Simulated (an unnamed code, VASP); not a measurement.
## GaSi2S2 in VASP and in the unnamed code

File INCAR:

```
PREC = Accurate
ENCUT = 500
EDIFF = 1E-7
ISMEAR = 0
SIGMA = 0.2
LREAL = F
LASPH = T
NELM = 120
ALGO = Normal
ISIF = 3
LWAVE = F
LCHARG = F
GGA = PE
IBRION = 2
NSW = 36
EDIFFG = -0.08
GGA_COMPAT = F
NELMIN = 4
```

The input KPOINTS:

```
regular mesh
0
Gamma
  5 5 2
```

Contents of POSCAR:

```
GaSi2S2
1.0
    3.5000000000      0.0000000000      0.0000000000
   -1.7500000000      3.0310889100      0.0000000000
    0.0000000000      0.0000000000      8.6200000000
Ga Si S
1 2 2
Direct
    0.0000000000      0.0000000000      0.0000000000
    0.3333333300      0.6666666700      0.3640000000
    0.3333333300      0.6666666700      0.6360000000
    0.6666666700      0.3333333300      0.2490000000
    0.6666666700      0.3333333300      0.7510000000
```

Input for the unnamed code:

```yaml
crystal:
  lattice:
    - [3.5, 0.0, 0.0]
    - [-1.75, 3.03108891, 0.0]
    - [0.0, 0.0, 8.62]
  atoms:
    - { symbol: Ga, position: [0.0, 0.0, 0.0] }
    - { symbol: Si, position: [0.33333333, 0.66666667, 0.364] }
    - { symbol: Si, position: [0.33333333, 0.66666667, 0.636] }
    - { symbol: S, position: [0.66666667, 0.33333333, 0.249] }
    - { symbol: S, position: [0.66666667, 0.33333333, 0.751] }
basis:
  ecutwfc: 420
kpoints:
  mp_grid: { grid: [5, 5, 2] }
hamiltonian:
  xc: pbe
scf:
  occupations: { method: gaussian, width: 0.2 }
  lower_state_search: "off"
output:
  forces: true
  stress: true
  eigenvalues: true
relax:
  adjacent_minimum: "off"
  f_tol: 0.08
  max_steps: 16
  cell: { stress_tol: 0.8 }
```

Alike in both runs: task relaxation of cell and atoms; functional PBE; k mesh 5 × 5 × 2; occupations gaussian, width 0.2 eV; no spin polarisation.

```csv
,VASP,unnamed code
version,VASP 6.6.1,unnamed code
potentials or method,"VASP PAW PBE potentials, release 64 (Ga_d, Si, S)","scalar-relativistic, plane waves, PAW"
plane-wave cutoff (eV),500,420
valence electrons in the cell,33,33
```

The unnamed code gave:

| Quantity | Value |
| --- | --- |
| gap on the k mesh at the Fermi level, each at its own relaxed structure (eV) | none |
| relaxed volume (Å³/atom) | 18.56 |
| relaxed length of the cell vector where the two differ most in proportion (Å) | 9.707 |

Problem. What did VASP give for the same quantities?

Solution. gap on the k mesh at the Fermi level, each at its own relaxed structure (eV): none; relaxed volume (Å³/atom): 18.57; relaxed length of the cell vector where the two differ most in proportion (Å): 9.746.

A gap of «none» marks a metal or a gap that the smearing closes.

The k mesh is coarse, so the values compare programs but aren't converged.

Time and hardware:

- unnamed code: 24 s of wall time on 1 thread of an AMD EPYC 7R43 (Zen 3), started by `dft run input.yaml --threads 1 --pin off --max-ram 2560MiB --backend cpu --events-out ev --progress --plain --runs-dir out`.

Each run was timed once on a host shared with other jobs, which can slow it. The unnamed code's time covers its whole relaxation, of 8 steps. The unnamed code was a development build. These times show the scale of the cost.
